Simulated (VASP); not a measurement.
# PtSe2 (Cm) in VASP: a series of runs

PtSe2 is run at these levels: PBEsol; tasks: single point.

Program: VASP 6.6.1. These are calculated values, not measurements. Logs are shortened: lines on timing, memory, paths and dates and some standing lists are left out, and cuts for length are marked.

## (1) The cell of the first run

It takes space group Cm (No. 8, monoclinic). The conventional cell has a = 6.514 Å, b = 3.761 Å, c = 4.863 Å, α = 90.00°, β = 90.00°, γ = 90.00°. Pt (site symmetry m) has 6 Se at 2.31 to 2.71 Å within 3.1 Å. Se (site symmetry m) has 3 Pt at 2.50 to 2.71 Å and 6 Se at 3.18 to 3.34 Å within 3.4 Å. Se (site symmetry m) has 3 Pt at 2.31 to 2.55 Å and 3 Se at 3.18 Å within 3.2 Å.

## (2) Single point, PBEsol

Contents of INCAR:

```
SYSTEM = PtSe2
ALGO = Fast
EDIFF = 1E-6
ENCUT = 520
GGA = PS
ISIF = 2
ISMEAR = 0
LASPH = .TRUE.
LCHARG = .FALSE.
LREAL = .FALSE.
LWAVE = .FALSE.
NBANDS = 18
NELM = 60
PREC = Accurate
SIGMA = 0.15
```

Contents of KPOINTS:

```
k-points
0
G
  12 12 10
  0 0 0
```

Contents of POSCAR:

```
PtSe2
1.0
    3.7607249071      0.0000000000      0.0000000000
   -1.8803624535      3.2568833062      0.0000000000
    0.0000000000      0.0000000000      4.8633103101
Pt Se
1 2
Direct
    0.0530307350      0.0265153675     -0.0207357169
    0.3333333333      0.6666666667      0.2606754608
    0.6666666667      0.3333333333      0.7393245392
```

Potentials or basis: VASP PAW PBE potentials, release 64 (Pt, Se).

Launch:

```bash
$ cat potpaw_PBE.64/Pt/POTCAR potpaw_PBE.64/Se/POTCAR > POTCAR
$ mpirun -np 1 vasp_std > vasp.out
```

OUTCAR:

```text
SYSTEM = PtSe2
   EDIFF = 1E-6
   ENCUT = 520
   GGA = PS
   ISIF = 2
   ISMEAR = 0
   LASPH = .TRUE.
   LREAL = .FALSE.
   NELM = 60
   PREC = Accurate

 ion  position               nearest neighbor table
   1  0.053  0.027  0.979-   3 2.31   2 2.50   2 2.50   3 2.55   3 2.55   2 2.71
   2  0.333  0.667  0.261-   1 2.50   1 2.50   1 2.71
   3  0.667  0.333  0.739-   1 2.31   1 2.55   1 2.55

  LATTYP: Found a hexagonal cell.
 ALAT       =     3.7607249071
 C/A-ratio  =     1.2931842744

  Lattice vectors:

 A1 = (   3.7607249071,   0.0000000000,   0.0000000000)
 A2 = (  -1.8803624535,   3.2568833062,   0.0000000000)
 A3 = (   0.0000000000,   0.0000000000,   4.8633103101)

Analysis of symmetry for initial positions (statically):
=====================================================================
 Subroutine PRICEL returns:
 Original cell was already a primitive cell.

 Routine SETGRP: Setting up the symmetry group for a
 hexagonal supercell.

 Subroutine GETGRP returns: Found  2 space group operations
 (whereof  2 operations were pure point group operations)
 out of a pool of 24 trial point group operations.

The static configuration has the point symmetry C_1h.

Analysis of symmetry for dynamics (positions and initial velocities):
=====================================================================
 Subroutine PRICEL returns:
 Original cell was already a primitive cell.

 Routine SETGRP: Setting up the symmetry group for a
 hexagonal supercell.

 Subroutine GETGRP returns: Found  2 space group operations
 (whereof  2 operations were pure point group operations)
 out of a pool of 24 trial point group operations.

The dynamic configuration has the point symmetry C_1h.

 Subroutine INISYM returns: Found  2 space group operations
 (whereof  2 operations are pure point group operations),
 and found     1 'primitive' translations

----------------------------------------------------------------------------------------

                                     Primitive cell

  volume of cell :      59.5670

  direct lattice vectors                    reciprocal lattice vectors
     3.760724907  0.000000000  0.000000000     0.265906182  0.153521006  0.000000000
    -1.880362454  3.256883306  0.000000000     0.000000000  0.307042011  0.000000000
     0.000000000  0.000000000  4.863310310     0.000000000  0.000000000  0.205621261

  length of vectors
     3.760724907  3.760724907  4.863310310     0.307042011  0.307042011  0.205621261

  position of ions in fractional coordinates (direct lattice)
     0.053030735  0.026515367  0.979264283
     0.333333333  0.666666667  0.260675461
     0.666666667  0.333333333  0.739324539

  ion indices of the primitive-cell ions
   primitive index   ion index
                 1           1
                 2           2
                 3           3

----------------------------------------------------------------------------------------

 KPOINTS: k-points

Automatic generation of k-mesh.
 Grid dimensions read from file:
 generate k-points for:   12   12   10

 Generating k-lattice:

  Cartesian coordinates                     Fractional coordinates (reciprocal lattice)
     0.022158848  0.012793417  0.000000000     0.083333333 -0.000000000  0.000000000
     0.000000000  0.025586834  0.000000000     0.000000000  0.083333333  0.000000000
     0.000000000  0.000000000  0.020562126     0.000000000  0.000000000  0.100000000

  Length of vectors
     0.025586834  0.025586834  0.020562126

  Shift w.r.t. Gamma in fractional coordinates (k-lattice)
     0.000000000  0.000000000  0.000000000

 Subroutine IBZKPT returns following result:
 ===========================================

 Found    398 irreducible k-points:

 Following reciprocal coordinates:
            Coordinates               Weight
  0.000000  0.000000  0.000000      1.000000
  0.083333  0.000000  0.000000      2.000000
  0.000000  0.083333  0.000000      4.000000
  0.166667  0.000000  0.000000      2.000000
  0.000000  0.166667  0.000000      4.000000
  0.250000  0.000000  0.000000      2.000000
[... 16 lines left out ...]
 -0.083333  0.416667  0.000000      4.000000
 -0.416667  0.333333  0.000000      4.000000
 [... further k-points ...]
   k-points           NKPTS =    398   k-points in BZ     NKDIM =    398   number of bands    NBANDS=     18
   number of dos      NEDOS =    301   number of ions     NIONS =      3
   total plane-waves  NPLWV =  28224
   dimension x,y,z NGX =    28 NGY =   28 NGZ =   36
   dimension x,y,z NGXF=    56 NGYF=   56 NGZF=   72
   ions per type =               1   2
   NGX,Y,Z   is equivalent  to a cutoff of  12.38, 12.38, 12.31 a.u.
   NGXF,Y,Z  is equivalent  to a cutoff of  24.76, 24.76, 24.61 a.u.
 SYSTEM =  PtSe2
   PREC   = accura    normal or accurate (medium, high low for compatibility)
   ISTART =      0    job   : 0-new  1-cont  2-samecut
   ICHARG =      2    charge: 1-file 2-atom 10-const
   ISPIN  =      1    spin polarized calculation?
   LNONCOLLINEAR =      F non collinear calculations
   LSORBIT =      F    spin-orbit coupling
   LASPH  =      T    aspherical Exc in radial PAW
   ENCUT  =  520.0 eV  38.22 Ry    6.18 a.u.   6.99  6.99  9.04*2*pi/ulx,y,z
   NELM   =     60;   NELMIN=  2; NELMDL= -5     # of ELM steps
   EDIFF  = 0.1E-05   stopping-criterion for ELM
   LREAL  =      F    real-space projection
   EDIFFG = 0.1E-04   stopping-criterion for IOM
   NSW    =      0    number of steps for IOM
   IBRION =     -1    ionic relax: 0-MD 1-quasi-New 2-CG
   NFREE  =      0    steps in history (QN), initial steepest desc. (CG)
   ISIF   =      2    stress and relaxation
   ISYM   =      2    0-nonsym 1-usesym 2-fastsym
   POTIM  = 0.5000    time-step for ionic-motion
   TEBEG  =    0.0;   TEEND  =   0.0 temperature during run
   PSTRESS=    0.0 pullay stress
   NELECT =      22.0000    total number of electrons
   NUPDOWN=      -1.0000    fix difference up-down
   EMIN   =  10.00;   EMAX   =-10.00  energy-range for DOS
   EFERMI =   0.00;   METHOD = LEGACY
   ISMEAR =     0;   SIGMA  =   0.15  broadening in eV -4-tet -1-fermi 0-gaus
   EFERMI_NEDOS =   21; number of points for ismear=-14 and -15
   IALGO  =     68    algorithm
   IMIX   =      4    mixing-type and parameters
     AMIX     =   0.40;   BMIX     =  1.00
     AMIX_MAG =   1.60;   BMIX_MAG =  1.00
  volume/ion in A,a.u.               =      19.86       133.99
  Fermi-wavevector in a.u.,A,eV,Ry     =   1.174574  2.219623 18.770933  1.379625
  Thomas-Fermi vector in A             =   2.310969
   LORBIT       =      0    0 simple, 1 ext, 2 COOP (PROOUT), +10 PAW based schemes
   GGA     = PS    functional components
   LHFCALC =     F    Hartree Fock is set to
   AEXX    =    0.0000 exact exchange contribution
   IVDW    =     0    specifies the selected vdW correction
   LEPSILON=     F    determine dielectric tensor
   LRPA    =     F    only Hartree local field effects (RPA)
 non-spin polarized calculation
 RMM-DIIS sequential band-by-band and
 Gauss-broadening in eV      SIGMA  =   0.15
  energy-cutoff  :      520.00
  volume of cell :       59.57
 maximum number of plane-waves:      1623
   NGX = 13   NGY = 13   NGZ = 19

 number of electron      22.0000002 magnetization

 Free energy of the ion-electron system (eV)
  ---------------------------------------------------
  ext. energy  EPLUGINS =         0.00000000
  ---------------------------------------------------
  free energy    TOTEN  =       -15.60135706 eV

  energy without entropy =      -15.59253391  energy(sigma->0) =      -15.59694548

 E-fermi :   6.5316     XC(G=0): -10.9553

 val. band max:        6.5309530226   @ k =   0.3333   0.2500   0.0000
 cond. band min:       6.5389801173   @ k =   0.0000   0.0833   0.2000
 fundamental gap:      0.0080270946
 Fermi energy:         6.5315551257

 k-point     1 :       0.0000    0.0000    0.0000
  band No.  band energies     occupation
      1      -9.1923      2.00000
      2      -6.1422      2.00000
      3      -0.6384      2.00000
      4       0.1347      2.00000
      5       0.2200      2.00000
      6       2.4869      2.00000
[... 10 lines left out ...]
     17      13.9246      0.00000
     18      18.1913      0.00000

 k-point     2 :       0.0833    0.0000    0.0000
  band No.  band energies     occupation
      1      -9.1164      2.00000
      2      -6.1832      2.00000
      3      -0.5470      2.00000
      4       0.2045      2.00000
      5       0.2731      2.00000
      6       2.4307      2.00000
[... 10 lines left out ...]
     17      14.0384      0.00000
     18      17.0120      0.00000

 k-point     3 :       0.0000    0.0833    0.0000
  band No.  band energies     occupation
      1      -9.1173      2.00000
      2      -6.1812      2.00000
      3      -0.5503      2.00000
      4       0.1328      2.00000
      5       0.3329      2.00000
      6       2.3183      2.00000
[... 10 lines left out ...]
     17      14.1680      0.00000
     18      16.9790      0.00000

 k-point     4 :       0.1667    0.0000    0.0000
  band No.  band energies     occupation
      1      -8.8960      2.00000
      2      -6.2969      2.00000
      3      -0.2848      2.00000
      4       0.4008      2.00000
      5       0.4225      2.00000
      6       2.0336      2.00000
[... 375 lines left out ...]
      4       0.7807      2.00000
      5       1.1396      2.00000
      6       1.5273      2.00000
[... 10 lines left out ...]
     17      14.9288      0.00000
     18      15.4938      0.00000

 k-point    23 :      -0.0833    0.4167    0.0000
  band No.  band energies     occupation
      1      -7.9089      2.00000
      2      -6.7521      2.00000
      3      -0.1564      2.00000
      4       0.4907      2.00000
      5       1.0389      2.00000
      6       1.5692      2.00000
[... 10 lines left out ...]
     17      15.0104      0.00000
     18      15.4003      0.00000

 k-point    24 :      -0.4167    0.3333    0.0000
  band No.  band energies     occupation
      1      -7.9026      2.00000
      2      -6.7605      2.00000
      3      -0.1487      2.00000
      4       0.4913      2.00000
      5       1.1025      2.00000
      6       1.6967      2.00000
[... 10 lines left out ...]
     17      14.9854      0.00000
     18      15.4420      0.00000

 [... further k-points ...]

------------------------ aborting loop because EDIFF is reached ----------------------------------------

  FORCE on cell =-STRESS in cart. coord.  units (eV):
  Direction    XX          YY          ZZ          XY          YZ          ZX
  --------------------------------------------------------------------------------------
  -------------------------------------------------------------------------------------
  Total        1.4729016      0.6368332      0.6550146      0.7240564     -0.5363731     -0.9290235
  in kB       39.6167242     17.1289429     17.6179691     19.4749898    -14.4268604    -24.9880031
  external PRESSURE =      24.7878787 kB  Pullay stress =       0.0000000 kB

 VOLUME and BASIS-vectors are now :
 -----------------------------------------------------------------------------
  energy-cutoff  :      520.00
  volume of cell :       59.57
      direct lattice vectors                 reciprocal lattice vectors
     3.760724907  0.000000000  0.000000000     0.265906182  0.153521006  0.000000000
    -1.880362454  3.256883306  0.000000000     0.000000000  0.307042011  0.000000000
     0.000000000  0.000000000  4.863310310     0.000000000  0.000000000  0.205621261

 POSITION                                       TOTAL-FORCE (eV/Angst)
 -----------------------------------------------------------------------------------
      0.14958      0.08636      4.76247        -2.370930     -1.368857      1.661092
     -0.00000      2.17126      1.26775         0.755829      0.436378     -0.508459
      1.88036      1.08563      3.59556         1.615101      0.932479     -1.152633
 -----------------------------------------------------------------------------------
    total drift:                               -0.000352     -0.000203     -0.000050

  FREE ENERGIE OF THE ION-ELECTRON SYSTEM (eV)
  ---------------------------------------------------
  free  energy   TOTEN  =       -15.6013570585 eV

  energy  without entropy=      -15.5925339063  energy(sigma->0) =      -15.59694548
```

Wall time 6.1 min (1 thread of Oxide Virtual Turin-like, shared host); peak memory 0.48 GiB.

What came out:

| Property | Result |
| --- | --- |
| Free energy | -15.6014 eV |
| Pressure | 2.5 GPa |
| Largest force | 3.202 eV/Å |
| Band gap on the k mesh | zero (bands 11 and 12 overlap by 0.56 eV) |

Forces in eV/Å, atoms in the order of the input:
```
Pt  -2.371 -1.369  1.661
Se   0.756  0.436 -0.508
Se   1.615  0.932 -1.153
```

Stress tensor (GPa, compression positive):
```
 3.96  1.95 -2.50
 1.95  1.71 -1.44
-2.50 -1.44  1.76
```

Levels at points of the mesh, in eV from the Fermi level:
| k point | band 7 | band 8 | band 9 | band 10 | band 11 | band 12 | band 13 | band 14 | band 15 | band 16 |
| --- | --- | --- | --- | --- | --- | --- | --- | --- | --- | --- |
| (0.00, 0.00, 0.00) | -3.99 | -2.56 | -0.80 | -0.70 | 0.41 | 1.17 | 1.49 | 3.39 | 4.11 | 7.28 |
| (0.50, 0.00, 0.00) | -3.75 | -3.72 | -3.41 | -3.27 | -2.74 | 0.42 | 2.42 | 4.90 | 6.10 | 7.05 |
| (0.00, 0.50, 0.00) | -3.75 | -3.70 | -3.32 | -3.15 | -2.69 | 0.56 | 2.35 | 4.79 | 6.17 | 6.96 |
| (0.00, 0.00, 0.50) | -4.04 | -2.82 | -1.73 | -1.37 | -1.27 | 2.24 | 2.29 | 4.96 | 6.23 | 6.59 |
| (0.50, 0.00, 0.50) | -3.49 | -3.49 | -3.08 | -2.68 | -1.12 | 0.74 | 1.49 | 4.76 | 4.83 | 7.82 |
| (0.00, 0.50, 0.50) | -3.60 | -3.52 | -3.25 | -2.22 | -0.99 | 0.59 | 1.40 | 4.81 | 5.05 | 7.62 |

Caveat: the cell differs from its parent crystal (all Pt atoms moved -0.200 Å, as atom 1 towards its neighbour atom 2 (Se) at 2.514 Å); the PAW data sets were made with another functional, which shifts forces and pressure a little; spin-orbit coupling is left out, which moves the levels of the heavy elements.

(Continued in part 2 of 2.)
